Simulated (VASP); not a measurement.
# MgSi7O15 (a cell with a defect) in VASP: a series of runs

Runs on MgSi7O15 (a cell with a defect). Level: PBE. Tasks: single point.

Program: VASP 6.6.1. These are calculated values, not measurements. Logs are shortened: lines on timing, memory, paths and dates and some standing lists are left out, and cuts for length are marked.

### Step 1. The cell of the first run

The cell holds a defect, 23 atoms: a = 8.726 Å, b = 8.726 Å, c = 7.186 Å, α = 65.69°, β = 65.69°, γ = 48.63°.

### Step 2. Single point, PBE

INCAR

```
ALGO = Normal
EDIFF = 1E-6
ENCUT = 520
GGA = PE
GGA_COMPAT = False
ISIF = 2
ISMEAR = -1
LASPH = True
LCHARG = True
LELF = True
LREAL = False
LVHAR = True
LWAVE = False
NBANDS = 77
NELM = 120
PREC = Accurate
SIGMA = 0.01
```

KPOINTS

```
k-points
0
Gamma
  1 1 1
```

POSCAR

```
MgSi7O15
1.0
    0.0000000000      5.0813926200      7.0944097500
    5.0813926200      0.0000000000      7.0944097500
    5.0813926200      5.0813926200      0.0000000000
Si Mg O
7 1 15
Direct
    0.2434876349      0.2442356371      0.4408868191
    0.7569735521      0.7342071508      0.9575781960
    0.0335626600      0.6999031654      0.1605138536
    0.6839073504      0.0329892487      0.5082647190
    0.4102046282      0.8409076053      0.3536190236
    0.9494409171      0.3088456180      0.8867992601
    0.0114874197     -0.0004701467      0.3061319838
    0.4804797321      0.6019247458      0.8257740230
    0.1316187398      0.2155125708      0.6824210053
    0.5512675830      0.7648972627      0.1289551695
    0.9008731745      0.8813778035      0.3208748403
    0.4689807185      0.1877355522      0.4311139982
    0.8573341536      0.7925112715      1.0404135398
    0.2144210966      0.8261478898      0.4073933024
    0.7325053058      0.3647072505      0.9044573814
    0.0604233487      0.1183970854      0.0816087307
    0.5283098059      0.7130902316      0.5392965192
    0.2964176283      0.0940386422      0.3123851496
    0.9324013156      0.5036577298      0.9041823670
    0.2235796191      0.7032105327      1.0177197446
    0.7951694458      0.1423636755      0.4680339209
    0.0897221222      0.4842524421      0.3268224731
    0.6764188343      0.8957440167      0.7383764907
```

Potentials or basis: VASP PAW PBE potentials, release 64 (Si, Mg, O).

Started as:

```
cat potpaw_PBE.64/Si/POTCAR potpaw_PBE.64/Mg/POTCAR potpaw_PBE.64/O/POTCAR > POTCAR
mpirun -np 1 vasp_gam > vasp.out
```

OUTCAR:

```text
EDIFF = 1E-6
   ENCUT = 520
   GGA = PE
   ISIF = 2
   ISMEAR = -1
   LASPH = True
   LREAL = False
   NELM = 120
   PREC = Accurate

 ion  position               nearest neighbor table
   1  0.243  0.244  0.441-   9 1.61  18 1.62  22 1.62  12 1.66   5 3.03   4 3.14
   2  0.757  0.734  0.958-  19 1.62  10 1.62  13 1.63  23 1.65   6 3.08   5 3.08   3 3.10
   3  0.034  0.700  0.161-  20 1.56  22 1.62  13 1.62  11 1.78   7 3.06   2 3.10   8 3.36
   4  0.684  0.033  0.508-  12 1.59  23 1.60  21 1.64  11 1.79   7 2.49   1 3.14
   5  0.410  0.841  0.354-  17 1.57  10 1.65  18 1.66  14 1.67   7 2.89   1 3.03   2 3.08   8 3.23

   6  0.949  0.309  0.887-  15 1.57   9 1.64  16 1.65  19 1.66   7 3.06   2 3.08   8 3.19
   7  0.011  1.000  0.306-  16 1.58  14 1.60  21 1.66  11 1.77   4 2.49   5 2.89   6 3.06   3 3.06

   8  0.480  0.602  0.826-  15 1.87  17 1.88  20 1.88   6 3.19   5 3.23   3 3.36
   9  0.132  0.216  0.682-   1 1.61   6 1.64
  10  0.551  0.765  0.129-   2 1.62   5 1.65
  11  0.901  0.881  0.321-   7 1.77   3 1.78   4 1.79
  12  0.469  0.188  0.431-   4 1.59   1 1.66
  13  0.857  0.793  0.040-   3 1.62   2 1.63
  14  0.214  0.826  0.407-   7 1.60   5 1.67
  15  0.733  0.365  0.904-   6 1.57   8 1.87
  16  0.060  0.118  0.082-   7 1.58   6 1.65
  17  0.528  0.713  0.539-   5 1.57   8 1.88
  18  0.296  0.094  0.312-   1 1.62   5 1.66
  19  0.932  0.504  0.904-   2 1.62   6 1.66
  20  0.224  0.703  0.018-   3 1.56   8 1.88
  21  0.795  0.142  0.468-   4 1.64   7 1.66
  22  0.090  0.484  0.327-   3 1.62   1 1.62
  23  0.676  0.896  0.738-   4 1.60   2 1.65

  LATTYP: Found a body centered tetragonal cell.
 ALAT       =     7.1861743589
 C/A-ratio  =     1.9744607897

  Lattice vectors:

 A1 = (  -5.0813926200,   0.0000000000,   7.0944097500)
 A2 = (   5.0813926200,   0.0000000000,   7.0944097500)
 A3 = (   0.0000000000,   5.0813926200,  -7.0944097500)

Analysis of symmetry for initial positions (statically):
=====================================================================
 Subroutine PRICEL returns:
 Original cell was already a primitive cell.

 Routine SETGRP: Setting up the symmetry group for a
 body centered tetragonal supercell.

 Subroutine GETGRP returns: Found  1 space group operations
 (whereof  1 operations were pure point group operations)
 out of a pool of 16 trial point group operations.

The static configuration has the point symmetry C_1 .

Analysis of symmetry for dynamics (positions and initial velocities):
=====================================================================
 Subroutine PRICEL returns:
 Original cell was already a primitive cell.

 Routine SETGRP: Setting up the symmetry group for a
 body centered tetragonal supercell.

 Subroutine GETGRP returns: Found  1 space group operations
 (whereof  1 operations were pure point group operations)
 out of a pool of 16 trial point group operations.

The dynamic configuration has the point symmetry C_1 .

 Subroutine INISYM returns: Found  1 space group operations
 (whereof  1 operations are pure point group operations),
 and found     1 'primitive' translations

----------------------------------------------------------------------------------------

                                     Primitive cell

  volume of cell :     366.3631

  direct lattice vectors                    reciprocal lattice vectors
     0.000000000  5.081392620  7.094409750    -0.098398222  0.098398222  0.070478027
     5.081392620  0.000000000  7.094409750     0.098398222 -0.098398222  0.070478027
     5.081392620  5.081392620  0.000000000     0.098398222  0.098398222 -0.070478027

  length of vectors
     8.726465531  8.726465531  7.186174359     0.155985809  0.155985809  0.155985809

  position of ions in fractional coordinates (direct lattice)
     0.243487635  0.244235637  0.440886819
     0.756973552  0.734207151  0.957578196
     0.033562660  0.699903165  0.160513854
     0.683907350  0.032989249  0.508264719
     0.410204628  0.840907605  0.353619024
     0.949440917  0.308845618  0.886799260
[... 15 lines left out ...]
     0.089722122  0.484252442  0.326822473
     0.676418834  0.895744017  0.738376491

  ion indices of the primitive-cell ions
   primitive index   ion index
                 1           1
                 2           2
                 3           3
                 4           4
                 5           5
                 6           6
[... 15 lines left out ...]
                22          22
                23          23

----------------------------------------------------------------------------------------

 KPOINTS: k-points

Automatic generation of k-mesh.
 Grid dimensions read from file:
 generate k-points for:    1    1    1

 Generating k-lattice:

  Cartesian coordinates                     Fractional coordinates (reciprocal lattice)
    -0.098398222  0.098398222  0.070478027     1.000000000  0.000000000  0.000000000
     0.098398222 -0.098398222  0.070478027     0.000000000  1.000000000  0.000000000
     0.098398222  0.098398222 -0.070478027    -0.000000000 -0.000000000  1.000000000

  Length of vectors
     0.155985809  0.155985809  0.155985809

  Shift w.r.t. Gamma in fractional coordinates (k-lattice)
     0.000000000  0.000000000  0.000000000

 Subroutine IBZKPT returns following result:
 ===========================================

 Found      1 irreducible k-points:

 Following reciprocal coordinates:
            Coordinates               Weight
  0.000000  0.000000  0.000000      1.000000
   k-points           NKPTS =      1   k-points in BZ     NKDIM =      1   number of bands    NBANDS=     77
   number of dos      NEDOS =    301   number of ions     NIONS =     23
   total plane-waves  NPLWV = 264600
   dimension x,y,z NGX =    70 NGY =   70 NGZ =   54
   dimension x,y,z NGXF=   140 NGYF=  140 NGZF=  108
   ions per type =               7   1  15
   NGX,Y,Z   is equivalent  to a cutoff of  13.34, 13.34, 12.49 a.u.
   NGXF,Y,Z  is equivalent  to a cutoff of  26.67, 26.67, 24.98 a.u.
 SYSTEM =  unknown system
   PREC   = accura    normal or accurate (medium, high low for compatibility)
   ISTART =      0    job   : 0-new  1-cont  2-samecut
   ICHARG =      2    charge: 1-file 2-atom 10-const
   ISPIN  =      1    spin polarized calculation?
   LNONCOLLINEAR =      F non collinear calculations
   LSORBIT =      F    spin-orbit coupling
   LASPH  =      T    aspherical Exc in radial PAW
   ENCUT  =  520.0 eV  38.22 Ry    6.18 a.u.  16.23 16.23 13.36*2*pi/ulx,y,z
   NELM   =    120;   NELMIN=  2; NELMDL= -5     # of ELM steps
   EDIFF  = 0.1E-05   stopping-criterion for ELM
   LREAL  =      F    real-space projection
   EDIFFG = 0.1E-04   stopping-criterion for IOM
   NSW    =      0    number of steps for IOM
   IBRION =     -1    ionic relax: 0-MD 1-quasi-New 2-CG
   NFREE  =      0    steps in history (QN), initial steepest desc. (CG)
   ISIF   =      2    stress and relaxation
   ISYM   =      2    0-nonsym 1-usesym 2-fastsym
   POTIM  = 0.5000    time-step for ionic-motion
   TEBEG  =    0.0;   TEEND  =   0.0 temperature during run
   PSTRESS=    0.0 pullay stress
   NELECT =     120.0000    total number of electrons
   NUPDOWN=      -1.0000    fix difference up-down
   EMIN   =  10.00;   EMAX   =-10.00  energy-range for DOS
   EFERMI =   0.00;   METHOD = LEGACY
   ISMEAR =    -1;   SIGMA  =   0.01  broadening in eV -4-tet -1-fermi 0-gaus
   EFERMI_NEDOS =   21; number of points for ismear=-14 and -15
   IALGO  =     38    algorithm
   IMIX   =      4    mixing-type and parameters
     AMIX     =   0.40;   BMIX     =  1.00
     AMIX_MAG =   1.60;   BMIX_MAG =  1.00
  volume/ion in A,a.u.               =      15.93       107.49
  Fermi-wavevector in a.u.,A,eV,Ry     =   1.128491  2.132538 17.326901  1.273491
  Thomas-Fermi vector in A             =   2.265181
   LORBIT       =      0    0 simple, 1 ext, 2 COOP (PROOUT), +10 PAW based schemes
   GGA     = PE    functional components
   LHFCALC =     F    Hartree Fock is set to
   AEXX    =    0.0000 exact exchange contribution
   IVDW    =     0    specifies the selected vdW correction
   LEPSILON=     F    determine dielectric tensor
   LRPA    =     F    only Hartree local field effects (RPA)
 non-spin polarized calculation
  energy-cutoff  :      520.00
  volume of cell :      366.36
 maximum number of plane-waves:      4932
 NGX is ok and might be reduce to    70
   NGX = 33   NGY = 33   NGZ = 27

 number of electron     119.9999999 magnetization

 Free energy of the ion-electron system (eV)
  ---------------------------------------------------
  ext. energy  EPLUGINS =         0.00000000
  ---------------------------------------------------
  free energy    TOTEN  =      -174.60809404 eV

  energy without entropy =     -174.60809404  energy(sigma->0) =     -174.60809404

 E-fermi :   0.2399     XC(G=0):  -7.9088

 val. band max:       -0.0195139529   @ k =   0.0000   0.0000   0.0000
 cond. band min:       4.3350496491   @ k =   0.0000   0.0000   0.0000
 fundamental gap:      4.3545636019
 Fermi energy:         0.2399043284

 k-point     1 :       0.0000    0.0000    0.0000
  band No.  band energies     occupation
      1     -20.8435      2.00000
      2     -19.6085      2.00000
      3     -19.2700      2.00000
      4     -19.2184      2.00000
      5     -19.1726      2.00000
      6     -18.8129      2.00000
[... 64 lines left out ...]
     71       8.5819      0.00000
     72       8.6885      0.00000
 [bands above 72 left out]

------------------------ aborting loop because EDIFF is reached ----------------------------------------

  FORCE on cell =-STRESS in cart. coord.  units (eV):
  Direction    XX          YY          ZZ          XY          YZ          ZX
  --------------------------------------------------------------------------------------
  -------------------------------------------------------------------------------------
  Total       -3.7051872      3.0901222      4.3813845     -0.4601579      0.7213755      0.9302538
  in kB      -16.2035051     13.5137061     19.1606476     -2.0123600      3.1547157      4.0681808
  external PRESSURE =       5.4902829 kB  Pullay stress =       0.0000000 kB

 VOLUME and BASIS-vectors are now :
 -----------------------------------------------------------------------------
  energy-cutoff  :      520.00
  volume of cell :      366.36
      direct lattice vectors                 reciprocal lattice vectors
     0.000000000  5.081392620  7.094409750    -0.098398222  0.098398222  0.070478027
     5.081392620  0.000000000  7.094409750     0.098398222 -0.098398222  0.070478027
     5.081392620  5.081392620  0.000000000     0.098398222  0.098398222 -0.070478027

 POSITION                                       TOTAL-FORCE (eV/Angst)
 -----------------------------------------------------------------------------------
      3.48138      3.47758      3.46011         0.013237     -0.008892      0.029639
      8.59663      8.71231     10.57905        -0.000134     -0.047329      0.023493
      4.37212      0.98618      5.20351         0.061772     -0.018432     -0.063616
      2.75032      6.05789      5.08596         0.008834     -0.019103     -0.048468
      6.06986      3.88129      8.87590        -0.043431     -0.072790     -0.011562
      6.07554      9.33066      8.92680        -0.054154      0.081512      0.059506
[... 15 lines left out ...]
      4.12139      2.11663      4.07201        -0.001357     -0.000021      0.011131
      8.30361      7.18913     11.15357        -0.000607      0.034207     -0.005074
 -----------------------------------------------------------------------------------
    total drift:                                0.001769      0.001532      0.000131

  FREE ENERGIE OF THE ION-ELECTRON SYSTEM (eV)
  ---------------------------------------------------
  free  energy   TOTEN  =      -174.6080940392 eV

  energy  without entropy=     -174.6080940392  energy(sigma->0) =     -174.60809404
```

It took 2.4 min on 1 thread of Intel Xeon 8259CL, shared host; peak memory 0.56 GiB.

Results:

```yaml
Free_energy: -174.6081 eV
Pressure: 0.5 GPa
Largest_force: 0.116 eV/Å
```

Forces on the atoms (eV/Å):
```
Si   0.013 -0.009  0.030
Si   0.000 -0.047  0.023
Si   0.062 -0.018 -0.064
Si   0.009 -0.019 -0.048
Si  -0.043 -0.073 -0.012
Si  -0.054  0.082  0.060
Si  -0.022  0.002  0.014
Mg  -0.001  0.002  0.002
O    0.024 -0.004 -0.001
O    0.027  0.008 -0.008
O   -0.019 -0.003 -0.008
O    0.002 -0.023 -0.032
O   -0.001  0.009 -0.008
O   -0.008  0.035  0.010
O    0.035 -0.073 -0.063
O    0.000 -0.038  0.011
O    0.033  0.102 -0.013
O   -0.021  0.006 -0.016
O   -0.017  0.002 -0.014
O   -0.061  0.020  0.096
O    0.046  0.006  0.037
O   -0.001  0.000  0.011
O   -0.001  0.034 -0.005
```

Caveat: the k points lie up to 0.98 Å⁻¹ apart, too coarse for converged energies, forces and pressures.

### Step 3. Single point, PBE

INCAR

```
PREC = Accurate
ENCUT = 520
EDIFF = 1E-6
ISMEAR = -1
SIGMA = 0.01
LREAL = F
LASPH = T
NELM = 120
ALGO = Normal
ISIF = 2
LWAVE = F
LCHARG = T
GGA = PE
LELF = T
LVHAR = T
NBANDS = 77
GGA_COMPAT = F
```

KPOINTS

```
Automatic mesh
0
Gamma
  1 1 1
```

POSCAR

```
MgSi7O15
1.0
    0.0000000000      5.0813926200      7.0944097500
    5.0813926200      0.0000000000      7.0944097500
    5.0813926200      5.0813926200      0.0000000000
Si Mg O
7 1 15
Direct
    0.2444499632      0.2513119223      0.4686181256
    0.7384568542      0.7503650721      0.9475815398
   -0.1436752509      0.7154876859      0.3070205176
    0.5776716544      0.1697673201      0.6084045083
    0.4094168575      0.8670520626      0.3237533281
    0.9540092745      0.2974099169      0.8985478217
   -0.0026160420     -0.0217696480      0.3312691677
    0.6407226277      0.4265427318      0.6457864451
    0.1654239074      0.1911166068      0.7160585199
    0.5161182193      0.7981253154      0.1011056614
    0.9139612609      0.8523115087      0.3316485531
    0.4554995690      0.2251568269      0.4392643757
    0.8395325684      0.7842379860      1.0652323042
    0.2181772874      0.8382184615      0.4188140385
    0.7570556160      0.3542698349      0.8563587514
    0.0347875996      0.1114090216      0.1056247181
    0.6293166093      0.7118090099      0.4353941492
    0.3049431391      0.1009308226      0.3321283467
    0.9048558363      0.5117137102      0.9151306633
    0.4546476423      0.3547991061      0.7225092767
    0.8006181809      0.1503468156      0.4790525492
    0.0462417026      0.4783205455      0.3788657993
    0.6707456684      0.9269185916      0.7373908565
```

Potentials or basis: VASP PAW PBE potentials, release 64 (Si, Mg, O).

Started as:

```
cat potpaw_PBE.64/Si/POTCAR potpaw_PBE.64/Mg/POTCAR potpaw_PBE.64/O/POTCAR > POTCAR
mpirun -np 1 vasp_gam > vasp.out
```

It took 2 min on 1 thread of Intel Xeon 8259CL, shared host; peak memory 0.57 GiB.

Results (log left out):

```yaml
Free_energy: -174.1167 eV
Pressure: -2.3 GPa
Largest_force: 0.117 eV/Å
```

Forces in eV/Å, atoms in the order of the input:
```
Si  -0.023 -0.071  0.011
Si  -0.036 -0.020  0.018
Si   0.029  0.043  0.017
Si  -0.078  0.007 -0.025
Si   0.011 -0.020 -0.034
Si  -0.007  0.100  0.048
Si  -0.031  0.016 -0.019
Mg   0.009  0.001 -0.026
O    0.016 -0.001 -0.003
O   -0.020  0.001  0.004
O    0.008  0.008  0.009
O   -0.001  0.017  0.005
O   -0.014 -0.029 -0.007
O    0.001  0.009 -0.003
O   -0.006 -0.089 -0.041
O    0.003 -0.025  0.014
O   -0.013  0.028 -0.022
O    0.017  0.015  0.003
O   -0.017  0.001 -0.027
O    0.106 -0.005  0.049
O    0.038 -0.002  0.014
O   -0.005  0.032 -0.005
O    0.012 -0.017  0.018
```

Stress tensor (GPa, compression positive):
```
 0.29  1.75 -1.48
 1.75 -2.70 -2.90
-1.48 -2.90 -4.54
```

Levels at points of the mesh, in eV from the Fermi level:
| k point | band 58 | band 59 | band 60 | band 61 | band 62 | band 63 |
| --- | --- | --- | --- | --- | --- | --- |
| (0.00, 0.00, 0.00) | -0.56 | -0.48 | -0.28 | 3.33 | 5.68 | 6.40 |

Caveat: the k points lie up to 0.98 Å⁻¹ apart, too coarse for converged energies, forces and pressures.

(Continued in part 2 of 2.)
